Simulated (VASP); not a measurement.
PtSe2, 6 atoms in the cell. The cell holds a slab with vacuum, 6 atoms: a = 3.707 Å, b = 3.707 Å, c = 22.798 Å, α = 90.00°, β = 90.00°, γ = 120.00°.  This cell differs from its parent crystal: layers slid over each other.

* Program: VASP 6.6.1
* Task: single point
* Functional: PBE
* Dispersion: D3(BJ)
* Potentials or basis: VASP PAW PBE potentials, release 64 (Se, Pt)
* Cutoff: 400 eV
* k mesh: 9 × 9 × 1
* Occupations: gaussian, width 0.05 eV
* Spin: no spin polarisation
* Dipole correction: yes
* Further INCAR settings: ALGO = Normal; EDIFF = 1e-06; NBANDS = 31; NELMDL = -8

Potentials or basis: VASP PAW PBE potentials, release 64 (Se, Pt).

Run with:

```bash
$ cat potpaw_PBE.64/Se/POTCAR potpaw_PBE.64/Pt/POTCAR > POTCAR
$ mpirun -np 1 vasp_std > vasp.out
```

Hardware: 1 thread of Intel Xeon 8481C, on a shared host.

Problem. Estimate the wall time of this run.

Solution. Wall time 71 s on 1 thread of Intel Xeon 8481C, with other jobs on the host, peak memory 0.3 GiB. Counts: scf iterations 27, k points 12.
